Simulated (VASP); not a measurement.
# MnSnF6 (R-3) in VASP: single point with LDA+U

Aim: the single point of MnSnF6 with LDA+U.

All numbers are computed with VASP 6.6.1; they aren't measurements. Logs are shortened: lines on timing, memory, paths and dates and some standing lists are left out, and cuts for length are marked.

### Step 1. The cell of the first run

It takes space group R-3 (No. 148, trigonal). Conventional cell: a = 5.410 Å, b = 5.410 Å, c = 14.136 Å, α = 90.00°, β = 90.00°, γ = 120.00°. Within 3.2 Å of Mn (site symmetry -3) lie 6 F at 2.44 Å. Within 2.7 Å of Sn (site symmetry -3) lie 6 F at 2.05 Å. F (site symmetry 1) has 1 Sn at 2.05 Å and 1 Mn at 2.44 Å and 1 F at 2.62 Å within 2.7 Å.

### Step 2. Single point, LDA+U, collinear spin, ferromagnetic start

File INCAR:

```
SYSTEM = MnSnF6
ALGO = Normal
EDIFF = 1E-6
ENCUT = 700
GGA = CA
GGA_COMPAT = .FALSE.
ISIF = 2
ISMEAR = 0
ISPIN = 2
LASPH = .TRUE.
LCHARG = .FALSE.
LDAU = .TRUE.
LDAUJ = 0 0 0
LDAUL = 2 -1 -1
LDAUPRINT = 1
LDAUTYPE = 2
LDAUU = 2 0 0
LMAXMIX = 4
LORBIT = 11
LREAL = .FALSE.
LWAVE = .FALSE.
MAGMOM = 4.97 0 0.01 0.01 0.01 0.01 0.01 0.01
NBANDS = 50
NELM = 200
PREC = Accurate
SIGMA = 0.05
```

File KPOINTS:

```
k-points
0
G
  4 4 4
  0 0 0
```

File POSCAR:

```
MnSnF6
1.0
    2.7049981200      1.5617313900      4.7119995300
   -2.7049981200      1.5617313900      4.7119995300
    0.0000000000     -3.1234627800      4.7119995300
Mn Sn F
1 1 6
Direct
    0.5000000000      0.5000000000      0.5000000000
    0.0000000000      0.0000000000      0.0000000000
    0.4210000000      0.8090000000      0.0190000000
    0.0190000000      0.4210000000      0.8090000000
    0.8090000000      0.0190000000      0.4210000000
    0.5790000000      0.1910000000      0.9810000000
    0.9810000000      0.5790000000      0.1910000000
    0.1910000000      0.9810000000      0.5790000000
```

Potentials or basis: VASP PAW LDA potentials, release 64 (Mn_sv, Sn_d, F).

The run is started by

```bash
> cat potpaw_LDA.64/Mn_sv/POTCAR potpaw_LDA.64/Sn_d/POTCAR potpaw_LDA.64/F/POTCAR > POTCAR
> mpirun -np 1 vasp_std > vasp.out
```

OUTCAR:

```text
SYSTEM = MnSnF6
   EDIFF = 1E-6
   ENCUT = 700
   GGA = CA
   ISIF = 2
   ISMEAR = 0
   ISPIN = 2
   LASPH = .TRUE.
   LORBIT = 11
   LREAL = .FALSE.
   NELM = 200
   PREC = Accurate

 ion  position               nearest neighbor table
   1  0.500  0.500  0.500-
   2  0.000  0.000  0.000-   5 2.05   8 2.05   7 2.05   4 2.05   3 2.05   6 2.05
   3  0.421  0.809  0.019-   2 2.05
   4  0.019  0.421  0.809-   2 2.05
   5  0.809  0.019  0.421-   2 2.05
   6  0.579  0.191  0.981-   2 2.05
   7  0.981  0.579  0.191-   2 2.05
   8  0.191  0.981  0.579-   2 2.05

  LATTYP: Found a trigonal (rhomboedric) cell.
 ALAT       =     5.6532255690
 COS(alpha) =     0.5420993060

  Lattice vectors:

 A1 = (   2.7049981200,   1.5617313900,   4.7119995300)
 A2 = (  -2.7049981200,   1.5617313900,   4.7119995300)
 A3 = (   0.0000000000,  -3.1234627800,   4.7119995300)

Analysis of symmetry for initial positions (statically):
=====================================================================
 Subroutine PRICEL returns:
 Original cell was already a primitive cell.

 Routine SETGRP: Setting up the symmetry group for a
 trigonal (rhombohedral) supercell.

 Subroutine GETGRP returns: Found  6 space group operations
 (whereof  6 operations were pure point group operations)
 out of a pool of 12 trial point group operations.

The static configuration has the point symmetry S_6 .

Analysis of symmetry for dynamics (positions and initial velocities):
=====================================================================
 Subroutine PRICEL returns:
 Original cell was already a primitive cell.

 Routine SETGRP: Setting up the symmetry group for a
 trigonal (rhombohedral) supercell.

 Subroutine GETGRP returns: Found  6 space group operations
 (whereof  6 operations were pure point group operations)
 out of a pool of 12 trial point group operations.

The dynamic configuration has the point symmetry S_6 .

Analysis of structural, dynamic, and magnetic symmetry:
=====================================================================
 Subroutine PRICEL returns:
 Original cell was already a primitive cell.

 Routine SETGRP: Setting up the symmetry group for a
 trigonal (rhombohedral) supercell.

 Subroutine GETGRP returns: Found  6 space group operations
 (whereof  6 operations were pure point group operations)
[... 180 lines left out ...]

 Free energy of the ion-electron system (eV)
  ---------------------------------------------------
  ext. energy  EPLUGINS =         0.00000000
  ---------------------------------------------------
  free energy    TOTEN  =       -44.19708858 eV

  energy without entropy =      -44.19708858  energy(sigma->0) =      -44.19708858

 E-fermi :  -0.5916     XC(G=0):  -9.8659

 val. band max:       -0.8841198574   @ k =   0.5000   0.5000   0.0000
 cond. band min:       1.8813137465   @ k =   0.0000   0.0000   0.0000
 fundamental gap:      2.7654336039
 Fermi energy:        -0.5915831942

 spin component 1

 k-point     1 :       0.0000    0.0000    0.0000
  band No.  band energies     occupation
      1     -79.7204      1.00000
      2     -48.9681      1.00000
      3     -48.8986      1.00000
      4     -48.8986      1.00000
      5     -21.7106      1.00000
      6     -21.7106      1.00000
[... 689 lines left out ...]
     46       9.9477      0.00000
     47      12.8579      0.00000
 Fermi energy:        -0.5915831942

 spin component 2

 k-point     1 :       0.0000    0.0000    0.0000
  band No.  band energies     occupation
      1     -74.9276      1.00000
      2     -44.3013      1.00000
      3     -44.2218      1.00000
      4     -44.2218      1.00000
      5     -21.6943      1.00000
      6     -21.6943      1.00000
[... 689 lines left out ...]
     46      10.6795      0.00000
     47      13.2745      0.00000
 [bands above 47 left out]

------------------------ aborting loop because EDIFF is reached ----------------------------------------

  FORCE on cell =-STRESS in cart. coord.  units (eV):
  Direction    XX          YY          ZZ          XY          YZ          ZX
  --------------------------------------------------------------------------------------
  -------------------------------------------------------------------------------------
  Total      -12.6956864    -12.6956864     -8.4632513      0.0000000      0.0000000      0.0000000
  in kB     -170.3087548   -170.3087542   -113.5319304      0.0000003      0.0000000      0.0000000
  external PRESSURE =    -151.3831465 kB  Pullay stress =       0.0000000 kB

 VOLUME and BASIS-vectors are now :
 -----------------------------------------------------------------------------
  energy-cutoff  :      700.00
  volume of cell :      119.43
      direct lattice vectors                 reciprocal lattice vectors
     2.704998120  1.561731390  4.711999530     0.184843012  0.106719163  0.070741377
    -2.704998120  1.561731390  4.711999530    -0.184843012  0.106719163  0.070741377
     0.000000000 -3.123462780  4.711999530     0.000000000 -0.213438326  0.070741377

 POSITION                                       TOTAL-FORCE (eV/Angst)
 -----------------------------------------------------------------------------------
      0.00000      0.00000      7.06800         0.000000      0.000000     -0.000000
      0.00000      0.00000      0.00000         0.000000      0.000000     -0.000000
     -1.04954      1.86158      5.88529        -0.483233     -1.247565     -0.336621
     -1.08741     -1.83972      5.88529         1.322040      0.205291     -0.336621
      2.13695     -0.02186      5.88529        -0.838807      1.042275     -0.336621
      1.04954     -1.86158      8.25071         0.483233      1.247565      0.336621
      1.08741      1.83972      8.25071        -1.322040     -0.205291      0.336621
     -2.13695      0.02186      8.25071         0.838807     -1.042275      0.336621
 -----------------------------------------------------------------------------------
    total drift:                               -0.000000     -0.000000      0.000000

  FREE ENERGIE OF THE ION-ELECTRON SYSTEM (eV)
  ---------------------------------------------------
  free  energy   TOTEN  =       -44.1970885750 eV

  energy  without entropy=      -44.1970885750  energy(sigma->0) =      -44.19708858

 total charge

# of ion       s       p       d       tot
------------------------------------------
    1        2.059   5.971   4.633  12.663
    2        0.853   0.932  10.315  12.101
    3        1.728   4.289   0.000   6.018
    4        1.728   4.289   0.000   6.018
    5        1.728   4.289   0.000   6.018
    6        1.728   4.289   0.000   6.018
    7        1.728   4.289   0.000   6.018
    8        1.728   4.289   0.000   6.018
--------------------------------------------------
tot         13.282  32.640  14.948  60.870

 magnetization (x)

# of ion       s       p       d       tot
------------------------------------------
    1        0.013   0.007   4.486   4.506
    2        0.002   0.002   0.001   0.005
    3        0.001   0.011   0.000   0.012
    4        0.001   0.011   0.000   0.012
    5        0.001   0.011   0.000   0.012
    6        0.001   0.011   0.000   0.012
    7        0.001   0.011   0.000   0.012
    8        0.001   0.011   0.000   0.012
--------------------------------------------------
tot          0.021   0.074   4.487   4.581
```

Run time: 6.5 min. Hardware: 1 thread of Intel Xeon Platinum 8375C at 2.90GHz (Ice Lake), shared host; peak memory 0.4 GiB.

What came out:

```yaml
Free_energy: -44.1971 eV
Pressure: -15.1 GPa
Largest_force: 1.380 eV/Å
Band_gap_on_the_k_mesh: 2.77 eV (least direct gap 2.81 eV)
Net_moment: 5.00 μB per cell
Site_moments: Mn +4.51; Sn +0.01; F +0.01 μB
Valence_electrons_inside_the_program's_atomic_spheres: Mn 12.66; Sn 12.10; F 6.02
```

Forces in eV/Å, atoms in the order of the input:
```
Mn   0.000  0.000  0.000
Sn   0.000  0.000  0.000
F   -0.483 -1.248 -0.337
F    1.322  0.205 -0.337
F   -0.839  1.042 -0.337
F    0.483  1.248  0.337
F   -1.322 -0.205  0.337
F    0.839 -1.042  0.337
```

Eigenvalues of the final occupation matrices:
| site | spin | trace | eigenvalues |
| --- | --- | --- | --- |
| site 1 d | 1 | 4.58 | 0.91 0.91 0.91 0.92 0.92 |
| site 1 d | 2 | 0.07 | 0.01 0.01 0.01 0.03 0.03 |

Caveat: the stress differs along the axes, from -17 to -11 GPa; spin-orbit coupling is left out, which moves the levels of the heavy elements; a cell with one magnetic atom can't hold antiferromagnetic order, which such compounds often take; forces of over 1 eV/Å act on the atoms, so gaps and moduli don't describe the material at rest. A k mesh can miss the band edges.
